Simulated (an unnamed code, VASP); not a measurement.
HfSi in VASP and in the unnamed code

```xyz
8
Lattice="6.7731 0.0000 0.0000 0.0000 3.7208 0.0000 0.0000 0.0000 5.1576" Properties=species:S:1:pos:R:3 pbc="T T T"
Hf    1.1866    0.9302    0.6470
Hf    2.2000    2.7906    3.2258
Hf    4.5731    0.9302    1.9318
Hf    5.5865    2.7906    4.5106
Si    0.2898    0.9302    3.2931
Si    3.0967    2.7906    0.7142
Si    3.6764    0.9302    4.4434
Si    6.4833    2.7906    1.8646
```

Alike in both runs: functional r2SCAN; k mesh 5 × 9 × 7; occupations fermi-dirac, width 0.1 eV; no spin polarisation.

The unnamed code relaxed the structure, and its values are those at the end. VASP's run is a single point on that final structure, the one shown.

|  | VASP | unnamed code |
| --- | --- | --- |
| version | VASP 6.6.1 | unnamed code |
| potentials or method | VASP PAW PBE potentials, release 64 (Hf_pv, Si), cutoff 520 eV | PAW plane waves |
| valence electrons in the cell | 56 | 120 |

The unnamed code gave:

| Property | Result |
| --- | --- |
| pressure (GPa) | 7.1 |

Q: Which values does VASP return?

A: Pressure (GPa): 6.8.

VASP's potentials were made for PBE, not for r2SCAN. VASP's potentials hold 56 valence electrons a cell and the unnamed code's 120, so a difference there can come from the potentials and not from the codes. The unnamed code's warnings: stress scf threshold loose.

Neither program's run includes spin-orbit coupling.

Run times:

|  | VASP | unnamed code |
| --- | --- | --- |
| wall time | not given | 95 s |
| run on | 1 core | 2 threads |
| processor | Intel Xeon 6975P-C (Granite Rapids) | Intel Xeon Platinum 8488C (Sapphire Rapids) |
| launch command | `mpirun -np 1 vasp_std > vasp.out` | `dft run input.yaml --threads 2 --pin off --max-ram 5632MiB --backend cpu --events-out ev --progress --plain --runs-dir out` |

Each run was timed once on a shared host, so it is rough. The unnamed code's time covers its whole relaxation, of 3 steps. The unnamed code was a development build.
